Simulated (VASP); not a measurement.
# Cu (Fm-3m) in VASP: further runs

The runs below take Cu through single point, with PBE.

All numbers are computed with VASP 6.6.1; they aren't measurements. Logs are shortened: lines on timing, memory, paths and dates and some standing lists are left out, and cuts for length are marked.

## Step 1: The cell of the first run

The structure is cubic, space group Fm-3m (No. 225). The conventional cell has a = 3.556 Å, b = 3.556 Å, c = 3.556 Å, α = 90.00°, β = 90.00°, γ = 90.00°. Within 3.3 Å of Cu (site symmetry m-3m) lie 12 Cu at 2.51 Å.

## Step 2: Single point, PBE (11.24 Å³/atom)

Input file INCAR:

```
ALGO = Normal
EDIFF = 1E-6
ENCUT = 600
GGA = PE
GGA_COMPAT = False
ISIF = 2
ISMEAR = 0
LASPH = True
LCHARG = True
LELF = True
LREAL = False
LVHAR = True
LWAVE = False
NBANDS = 12
NELM = 120
PREC = Accurate
SIGMA = 0.3
```

Input file KPOINTS:

```
k-points
0
Gamma
  20 20 20
```

Input file POSCAR:

```
Cu
1.0
    0.0000000000      1.7780428078      1.7780428078
    1.7780428078      0.0000000000      1.7780428078
    1.7780428078      1.7780428078      0.0000000000
Cu
1
Direct
    0.0000000000      0.0000000000      0.0000000000
```

Potentials or basis: VASP PAW PBE potentials, release 64 (Cu).

Started as:

```sh
$ cat potpaw_PBE.64/Cu/POTCAR > POTCAR
$ mpirun -np 1 vasp_std > vasp.out
```

OUTCAR:

```text
EDIFF = 1E-6
   ENCUT = 600
   GGA = PE
   ISIF = 2
   ISMEAR = 0
   LASPH = True
   LREAL = False
   NELM = 120
   PREC = Accurate

 ion  position               nearest neighbor table
   1  0.000  0.000  0.000-

  LATTYP: Found a face centered cubic cell.
 ALAT       =     3.5560856156

  Lattice vectors:

 A1 = (   0.0000000000,   1.7780428078,   1.7780428078)
 A2 = (   1.7780428078,   0.0000000000,   1.7780428078)
 A3 = (   1.7780428078,   1.7780428078,   0.0000000000)

Analysis of symmetry for initial positions (statically):
=====================================================================
 Subroutine PRICEL returns:
 Original cell was already a primitive cell.

 Routine SETGRP: Setting up the symmetry group for a
 face centered cubic supercell.

 Subroutine GETGRP returns: Found 48 space group operations
 (whereof 48 operations were pure point group operations)
 out of a pool of 48 trial point group operations.

The static configuration has the point symmetry O_h .

Analysis of symmetry for dynamics (positions and initial velocities):
=====================================================================
 Subroutine PRICEL returns:
 Original cell was already a primitive cell.

 Routine SETGRP: Setting up the symmetry group for a
 face centered cubic supercell.

 Subroutine GETGRP returns: Found 48 space group operations
 (whereof 48 operations were pure point group operations)
 out of a pool of 48 trial point group operations.

The dynamic configuration has the point symmetry O_h .

 Subroutine INISYM returns: Found 48 space group operations
 (whereof 48 operations are pure point group operations),
 and found     1 'primitive' translations

----------------------------------------------------------------------------------------

                                     Primitive cell

  volume of cell :      11.2423

  direct lattice vectors                    reciprocal lattice vectors
     0.000000000  1.778042808  1.778042808    -0.281208078  0.281208078  0.281208078
     1.778042808  0.000000000  1.778042808     0.281208078 -0.281208078  0.281208078
     1.778042808  1.778042808  0.000000000     0.281208078  0.281208078 -0.281208078

  length of vectors
     2.514532253  2.514532253  2.514532253     0.487066678  0.487066678  0.487066678

  position of ions in fractional coordinates (direct lattice)
     0.000000000  0.000000000  0.000000000

  ion indices of the primitive-cell ions
   primitive index   ion index
                 1           1

----------------------------------------------------------------------------------------

 KPOINTS: k-points

Automatic generation of k-mesh.
 Grid dimensions read from file:
 generate k-points for:   20   20   20

 Generating k-lattice:

  Cartesian coordinates                     Fractional coordinates (reciprocal lattice)
    -0.014060404  0.014060404  0.014060404     0.050000000  0.000000000  0.000000000
     0.014060404 -0.014060404  0.014060404     0.000000000  0.050000000  0.000000000
     0.014060404  0.014060404 -0.014060404     0.000000000  0.000000000  0.050000000

  Length of vectors
     0.024353334  0.024353334  0.024353334

  Shift w.r.t. Gamma in fractional coordinates (k-lattice)
     0.000000000  0.000000000  0.000000000

 Subroutine IBZKPT returns following result:
 ===========================================

 Found    256 irreducible k-points:

 Following reciprocal coordinates:
            Coordinates               Weight
  0.000000  0.000000  0.000000      1.000000
  0.050000  0.000000  0.000000      8.000000
  0.100000  0.000000  0.000000      8.000000
  0.150000  0.000000  0.000000      8.000000
  0.200000  0.000000  0.000000      8.000000
  0.250000  0.000000  0.000000      8.000000
[... 16 lines left out ...]
 -0.400000  0.050000  0.000000     24.000000
 -0.350000  0.050000  0.000000     24.000000
 [... further k-points ...]
   k-points           NKPTS =    256   k-points in BZ     NKDIM =    256   number of bands    NBANDS=     12
   number of dos      NEDOS =    301   number of ions     NIONS =      1
   total plane-waves  NPLWV =   8000
   dimension x,y,z NGX =    20 NGY =   20 NGZ =   20
   dimension x,y,z NGXF=    40 NGYF=   40 NGZF=   40
   ions per type =               1
   NGX,Y,Z   is equivalent  to a cutoff of  13.22, 13.22, 13.22 a.u.
   NGXF,Y,Z  is equivalent  to a cutoff of  26.45, 26.45, 26.45 a.u.
 SYSTEM =  unknown system
   PREC   = accura    normal or accurate (medium, high low for compatibility)
   ISTART =      0    job   : 0-new  1-cont  2-samecut
   ICHARG =      2    charge: 1-file 2-atom 10-const
   ISPIN  =      1    spin polarized calculation?
   LNONCOLLINEAR =      F non collinear calculations
   LSORBIT =      F    spin-orbit coupling
   LASPH  =      T    aspherical Exc in radial PAW
   ENCUT  =  600.0 eV  44.10 Ry    6.64 a.u.   5.02  5.02  5.02*2*pi/ulx,y,z
   NELM   =    120;   NELMIN=  2; NELMDL= -5     # of ELM steps
   EDIFF  = 0.1E-05   stopping-criterion for ELM
   LREAL  =      F    real-space projection
   EDIFFG = 0.1E-04   stopping-criterion for IOM
   NSW    =      0    number of steps for IOM
   IBRION =     -1    ionic relax: 0-MD 1-quasi-New 2-CG
   NFREE  =      0    steps in history (QN), initial steepest desc. (CG)
   ISIF   =      2    stress and relaxation
   ISYM   =      2    0-nonsym 1-usesym 2-fastsym
   POTIM  = 0.5000    time-step for ionic-motion
   TEBEG  =    0.0;   TEEND  =   0.0 temperature during run
   PSTRESS=    0.0 pullay stress
   NELECT =      11.0000    total number of electrons
   NUPDOWN=      -1.0000    fix difference up-down
   EMIN   =  10.00;   EMAX   =-10.00  energy-range for DOS
   EFERMI =   0.00;   METHOD = LEGACY
   ISMEAR =     0;   SIGMA  =   0.30  broadening in eV -4-tet -1-fermi 0-gaus
   EFERMI_NEDOS =   21; number of points for ismear=-14 and -15
   IALGO  =     38    algorithm
   IMIX   =      4    mixing-type and parameters
     AMIX     =   0.40;   BMIX     =  1.00
     AMIX_MAG =   1.60;   BMIX_MAG =  1.00
  volume/ion in A,a.u.               =      11.24        75.87
  Fermi-wavevector in a.u.,A,eV,Ry     =   1.625250  3.071277 35.938941  2.641438
  Thomas-Fermi vector in A             =   2.718404
   LORBIT       =      0    0 simple, 1 ext, 2 COOP (PROOUT), +10 PAW based schemes
   GGA     = PE    functional components
   LHFCALC =     F    Hartree Fock is set to
   AEXX    =    0.0000 exact exchange contribution
   IVDW    =     0    specifies the selected vdW correction
   LEPSILON=     F    determine dielectric tensor
   LRPA    =     F    only Hartree local field effects (RPA)
 non-spin polarized calculation
 Gauss-broadening in eV      SIGMA  =   0.30
  energy-cutoff  :      600.00
  volume of cell :       11.24
 maximum number of plane-waves:       388
   NGX =  9   NGY =  9   NGZ =  9

 number of electron      11.0000013 magnetization

 Free energy of the ion-electron system (eV)
  ---------------------------------------------------
  ext. energy  EPLUGINS =         0.00000000
  ---------------------------------------------------
  free energy    TOTEN  =        -3.71097420 eV

  energy without entropy =       -3.69844433  energy(sigma->0) =       -3.70470926

 E-fermi :   8.2269     XC(G=0): -13.0149

 val. band max:        8.2243581815   @ k =  -0.4500   0.1000   0.0000
 cond. band min:       8.2519897113   @ k =   0.4500   0.3500   0.0000
 fundamental gap:      0.0276315297
 Fermi energy:         8.2269281305

 k-point     1 :       0.0000    0.0000    0.0000
  band No.  band energies     occupation
      1      -1.5207      2.00000
      2       5.0279      2.00000
      3       5.0279      2.00000
      4       5.0279      2.00000
      5       5.9153      2.00000
      6       5.9153      2.00000
      7      31.2000      0.00000
      8      34.2321      0.00000
      9      34.2321      0.00000
     10      34.2321      0.00000
     11      36.7741      0.00000
     12      36.7741      0.00000

 k-point     2 :       0.0500    0.0000    0.0000
  band No.  band energies     occupation
      1      -1.4262      2.00000
      2       5.0067      2.00000
      3       5.0467      2.00000
      4       5.0467      2.00000
      5       5.9076      2.00000
      6       5.9076      2.00000
      7      30.7565      0.00000
      8      32.9183      0.00000
      9      33.9241      0.00000
     10      33.9241      0.00000
     11      37.2106      0.00000
     12      37.2106      0.00000

 k-point     3 :       0.1000    0.0000    0.0000
  band No.  band energies     occupation
      1      -1.1453      2.00000
      2       4.9478      2.00000
      3       5.0969      2.00000
      4       5.0969      2.00000
      5       5.8904      2.00000
      6       5.8904      2.00000
      7      28.8379      0.00000
      8      32.0996      0.00000
      9      33.3268      0.00000
     10      33.3268      0.00000
     11      38.1549      0.00000
     12      38.1549      0.00000

 k-point     4 :       0.1500    0.0000    0.0000
  band No.  band energies     occupation
      1      -0.6869      2.00000
      2       4.8658      2.00000
      3       5.1589      2.00000
      4       5.1589      2.00000
      5       5.8821      2.00000
      6       5.8821      2.00000
      7      26.2507      0.00000
      8      31.8178      0.00000
      9      32.7297      0.00000
     10      32.7298      0.00000
     11      38.5674      0.00000
     12      39.0301      0.00000

 k-point     5 :       0.2000    0.0000    0.0000
  band No.  band energies     occupation
      1      -0.0695      2.00000
      2       4.7862      2.00000
      3       5.1999      2.00000
      4       5.1999      2.00000
      5       5.9130      2.00000
      6       5.9130      2.00000
      7      23.6234      0.00000
      8      31.5208      0.00000
      9      32.2140      0.00000
     10      32.2140      0.00000
     11      38.5828      0.00000
     12      38.6895      0.00000
[... 228 lines left out ...]
      1       2.8965      2.00000
      2       4.9561      2.00000
      3       5.0234      2.00000
      4       6.1283      2.00000
      5       6.5297      2.00000
      6       7.4825      1.99955
      7      12.3257      0.00000
      8      28.9919      0.00000
      9      30.2594      0.00000
     10      30.4306      0.00000
     11      34.9062      0.00000
     12      35.0919      0.00000

 k-point    22 :      -0.4500    0.0500    0.0000
  band No.  band energies     occupation
      1       2.8799      2.00000
      2       4.9647      2.00000
      3       5.0239      2.00000
      4       6.1057      2.00000
      5       6.4899      2.00000
      6       7.3663      1.99995
      7      12.5599      0.00000
      8      28.7610      0.00000
      9      30.3743      0.00000
     10      30.7759      0.00000
     11      34.5148      0.00000
     12      35.3580      0.00000

 k-point    23 :      -0.4000    0.0500    0.0000
  band No.  band energies     occupation
      1       2.7405      2.00000
      2       4.9995      2.00000
      3       5.0499      2.00000
      4       5.7720      2.00000
      5       6.3937      2.00000
      6       6.8666      2.00000
      7      13.9068      0.00000
      8      28.6069      0.00000
      9      30.5665      0.00000
     10      31.4495      0.00000
     11      34.3240      0.00000
     12      35.7495      0.00000

 k-point    24 :      -0.3500    0.0500    0.0000
  band No.  band energies     occupation
      1       2.3913      2.00000
      2       5.0543      2.00000
      3       5.0975      2.00000
      4       5.2213      2.00000
      5       6.2543      2.00000
      6       6.5540      2.00000
      7      15.7922      0.00000
      8      28.5702      0.00000
      9      30.9493      0.00000
     10      32.2070      0.00000
     11      34.3948      0.00000
     12      36.2172      0.00000

 [... further k-points ...]

------------------------ aborting loop because EDIFF is reached ----------------------------------------

  FORCE on cell =-STRESS in cart. coord.  units (eV):
  Direction    XX          YY          ZZ          XY          YZ          ZX
  --------------------------------------------------------------------------------------
  -------------------------------------------------------------------------------------
  Total        0.7561619      0.7561619      0.7561619     -0.0000000      0.0000000     -0.0000000
  in kB      107.7627631    107.7627631    107.7627631     -0.0000000      0.0000000     -0.0000000
  external PRESSURE =     107.7627631 kB  Pullay stress =       0.0000000 kB

 VOLUME and BASIS-vectors are now :
 -----------------------------------------------------------------------------
  energy-cutoff  :      600.00
  volume of cell :       11.24
      direct lattice vectors                 reciprocal lattice vectors
     0.000000000  1.778042808  1.778042808    -0.281208078  0.281208078  0.281208078
     1.778042808  0.000000000  1.778042808     0.281208078 -0.281208078  0.281208078
     1.778042808  1.778042808  0.000000000     0.281208078  0.281208078 -0.281208078

 POSITION                                       TOTAL-FORCE (eV/Angst)
 -----------------------------------------------------------------------------------
      0.00000      0.00000      0.00000        -0.000000     -0.000000      0.000000
 -----------------------------------------------------------------------------------
    total drift:                                0.000000      0.000000      0.000000

  FREE ENERGIE OF THE ION-ELECTRON SYSTEM (eV)
  ---------------------------------------------------
  free  energy   TOTEN  =        -3.7109741963 eV

  energy  without entropy=       -3.6984443325  energy(sigma->0) =       -3.70470926
```

It took 48 s on 1 thread of Intel Xeon 8481C, shared host; peak memory 0.15 GiB.

Results:

```yaml
Free_energy: -3.7110 eV
Pressure: 10.8 GPa
Band_gap_on_the_k_mesh: zero (an odd number of electrons rules out a gap without spin polarisation)
```

Levels at points of the mesh, in eV from the Fermi level:
```
           k point  band 2  band 3  band 4  band 5  band 6  band 7  band 8  band 9  band 10  band 11
(0.00, 0.00, 0.00)   -3.20   -3.20   -3.20   -2.31   -2.31   22.97   26.01   26.01    26.01    28.55
(0.50, 0.00, 0.00)   -3.24   -3.24   -1.70   -1.70   -1.16    4.00   21.44   22.84    22.84    25.78
(0.50, 0.50, 0.00)   -4.70   -1.72   -1.54   -1.54    1.45    7.45   13.46   13.46    18.07    21.08
```

Caveat: the cell stands under pressure; so wide a smearing shifts energies and pressures.

## Step 3: Single point, PBE (12.32 Å³/atom)

This run uses another cell than the first one, of 12.32 Å³/atom.

Input file INCAR:

```
PREC     = Accurate       # precision mode
ENCUT    = 600            # plane-wave cutoff, eV
EDIFF    = 1E-6           # SCF threshold, eV
ISMEAR   = 0              # smearing method
SIGMA    = 0.3            # smearing width, eV
LREAL    = F              # projectors in reciprocal space
LASPH    = T              # aspherical terms in the spheres
NELM     = 120            # most SCF steps
ALGO     = Normal         # electronic algorithm
ISIF     = 2              # what is computed and relaxed
LWAVE    = F              # write WAVECAR
LCHARG   = F              # write CHGCAR
GGA      = PE             # functional
NBANDS   = 12             # bands
GGA_COMPAT= F
```

Input file KPOINTS:

```
Automatic mesh
0
Gamma
  20 20 20
```

Input file POSCAR:

```
Cu
1.0
    0.0000000000      1.8330683960      1.8330683960
    1.8330683960      0.0000000000      1.8330683960
    1.8330683960      1.8330683960      0.0000000000
Cu
1
Direct
    0.0000000000      0.0000000000      0.0000000000
```

Potentials or basis: VASP PAW PBE potentials, release 64 (Cu).

Started as:

```sh
$ cat potpaw_PBE.64/Cu/POTCAR > POTCAR
$ mpirun -np 1 vasp_std > vasp.out
```

Run time: 29 s. Hardware: 1 thread of Intel Xeon (Emerald Rapids), shared host; peak memory 0.17 GiB.

The run converged. Its results:

| Property | Result |
| --- | --- |
| Free energy | -3.7320 eV |
| Pressure | -3.2 GPa |
| Band gap on the k mesh | zero (an odd number of electrons rules out a gap without spin polarisation) |

Levels at points of the mesh, in eV from the Fermi level:
| k point | band 4 | band 5 | band 6 | band 7 | band 8 | band 9 |
| --- | --- | --- | --- | --- | --- | --- |
| (0.00, 0.00, 0.00) | -2.91 | -2.14 | -2.14 | 22.25 | 24.57 | 24.57 |
| (0.50, 0.00, 0.00) | -1.61 | -1.61 | -0.88 | 3.54 | 20.76 | 21.42 |
| (0.50, 0.50, 0.00) | -1.47 | -1.47 | 1.53 | 6.82 | 12.75 | 12.75 |

Caveat: the cell stands under tension; so wide a smearing shifts energies and pressures.

## Step 4: Single point, PBE (11.60 Å³/atom)

This run uses another cell than the first one, of 11.60 Å³/atom.

Input file INCAR:

```
ALGO = Normal ; EDIFF = 1E-6
ENCUT = 600 ; GGA = PE
GGA_COMPAT = False ; ISIF = 2
ISMEAR = 0 ; LASPH = True
LCHARG = False ; LREAL = False
LWAVE = False ; NBANDS = 12
NELM = 120 ; PREC = Accurate
SIGMA = 0.3
```

Input file KPOINTS:

```
k-points
0
Gamma
  20 20 20
```

Input file POSCAR:

```
Cu
1.0
    0.0000000000      1.7967604234      1.7967604234
    1.7967604234      0.0000000000      1.7967604234
    1.7967604234      1.7967604234      0.0000000000
Cu
1
Direct
    0.0000000000      0.0000000000      0.0000000000
```

Started as:

```sh
$ cat potpaw_PBE.64/Cu/POTCAR > POTCAR
$ mpirun -np 1 vasp_std > vasp.out
```

Wall time 48 s (1 thread of Intel Xeon (Emerald Rapids), shared host); peak memory 0.16 GiB.

The run converged. Its results:

| Property | Result |
| --- | --- |
| Free energy | -3.7287 eV |
| Pressure | 5.2 GPa |
| Band gap on the k mesh | zero (an odd number of electrons rules out a gap without spin polarisation) |

Levels at points of the mesh, in eV from the Fermi level:
```tsv
k point	band 4	band 5	band 6	band 7	band 8	band 9
(0.00, 0.00, 0.00)	-3.09	-2.25	-2.25	22.73	25.51	25.51
(0.50, 0.00, 0.00)	-1.67	-1.67	-1.06	3.84	21.21	22.34
(0.50, 0.50, 0.00)	-1.52	-1.52	1.48	7.23	13.21	13.21
```

Caveat: the cell stands under pressure; so wide a smearing shifts energies and pressures.

## Step 5: The runs side by side

```csv
cell,gap on the mesh (eV),pressure (GPa)
"a = 2.515 Å, angles 60.0°, 1 atom",none,10.8
"a = 2.592 Å, angles 60.0°, 1 atom",none,-3.2
"a = 2.541 Å, angles 60.0°, 1 atom",none,5.2
```

Alike in all rows: task single point; level PBE; potentials or basis VASP PAW PBE potentials, release 64 (Cu); no spin polarisation; k mesh 20 × 20 × 20; cutoff (eV) 600; smearing gaussian 0.3 eV.

Caveats: so wide a smearing shifts energies and pressures; the cell stands under pressure (at least some runs); the cell stands under tension (at least some runs).

Total energies depend on the potentials used, so only differences within one code and one set of settings carry meaning.

The gap in the log of VASP goes by the Fermi energy; the results here count the filled bands.